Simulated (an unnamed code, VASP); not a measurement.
Sn2Te3O: VASP beside the unnamed code

INCAR

```
PREC     = Accurate       # precision mode
ENCUT    = 600            # plane-wave cutoff, eV
EDIFF    = 1E-7           # SCF threshold, eV
ISMEAR   = 0              # smearing method
SIGMA    = 0.1            # smearing width, eV
LREAL    = F              # projectors in reciprocal space
LASPH    = T              # aspherical terms in the spheres
NELM     = 120            # most SCF steps
ALGO     = Normal         # electronic algorithm
ISIF     = 3              # what is computed and relaxed
LWAVE    = F              # write WAVECAR
LCHARG   = F              # write CHGCAR
GGA      = PE             # functional
IBRION   = 2              # ionic algorithm
NSW      = 100            # ionic steps
EDIFFG   = -0.01          # ionic threshold
GGA_COMPAT= F            
NELMIN   = 4
```

KPOINTS

```
regular mesh
0
Gamma
  6 6 6
```

POSCAR

```
Sn2Te3O
1.0
    3.5096076893      2.0262729442      3.6886755827
   -3.5096076893      2.0262729442      3.6886755827
    0.0000000000     -4.0525458883      3.6886755827
Sn Te O
2 3 1
Direct
    0.1336987417      0.1336987417      0.1336987417
    0.8663012583      0.8663012583      0.8663012583
    0.0000000000      0.5000000000      0.5000000000
    0.5000000000      0.0000000000      0.5000000000
    0.5000000000      0.5000000000      0.0000000000
    0.5000000000      0.5000000000      0.5000000000
```

Input for the unnamed code:

```yaml
crystal:
  lattice:
    - [3.5096076893, 2.0262729442, 3.6886755827]
    - [-3.5096076893, 2.0262729442, 3.6886755827]
    - [0.0, -4.0525458883, 3.6886755827]
  atoms:
    - { symbol: Sn, position: [0.1336987417, 0.1336987417, 0.1336987417] }
    - { symbol: Sn, position: [0.8663012583, 0.8663012583, 0.8663012583] }
    - { symbol: Te, position: [0.0, 0.5, 0.5] }
    - { symbol: Te, position: [0.5, 0.0, 0.5] }
    - { symbol: Te, position: [0.5, 0.5, 0.0] }
    - { symbol: O, position: [0.5, 0.5, 0.5] }
basis:
  ecutwfc: 420
kpoints:
  mp_grid: { grid: [6, 6, 6] }
hamiltonian:
  xc: pbe
scf:
  occupations: { method: gaussian, width: 0.1 }
output:
  forces: true
  stress: true
  eigenvalues: true
relax:
  adjacent_minimum: "off"
  f_tol: 0.01
  max_steps: 80
  cell: { stress_tol: 0.05 }
```

Change from the starting cell: species swapped into the Dy2Fe3Ni type (R-3m, No. 166).

Alike in both runs: task relaxation of cell and atoms; functional PBE; k mesh 6 × 6 × 6; occupations gaussian, width 0.1 eV; no spin polarisation.

|  | VASP | unnamed code |
| --- | --- | --- |
| version | VASP 6.6.1 | unnamed code |
| potentials or method | VASP PAW PBE potentials, release 64 (Sn_d, Te, O) | scalar-relativistic, plane waves, PAW |
| plane-wave cutoff (eV) | 600 | 420 |
| valence electrons in the cell | 52 | 82 |

VASP gave:

| Quantity | Value |
| --- | --- |
| gap on the k mesh at the Fermi level, each at its own relaxed structure (eV) | none |
| relaxed volume (Å³/atom) | 26.19 |
| relaxed length of the cell vector where the two differ most in proportion (Å) | 5.477 |

Task: Which values does the unnamed code return?

Result: gap on the k mesh at the Fermi level, each at its own relaxed structure (eV): none; relaxed volume (Å³/atom): 26.23; relaxed length of the cell vector where the two differ most in proportion (Å): 5.480.

A gap of «none» marks a metal or a gap that the smearing closes. VASP's potentials hold 52 valence electrons a cell and the unnamed code's 82, so a difference there can come from the potentials and not from the codes.

Neither program's run includes spin-orbit coupling.

Wall times: PBE cell relaxation in the unnamed code, 14 s on one thread of AMD EPYC 9R45 (Zen 5). The hosts were shared, so the times are rough. The unnamed code was a development build.
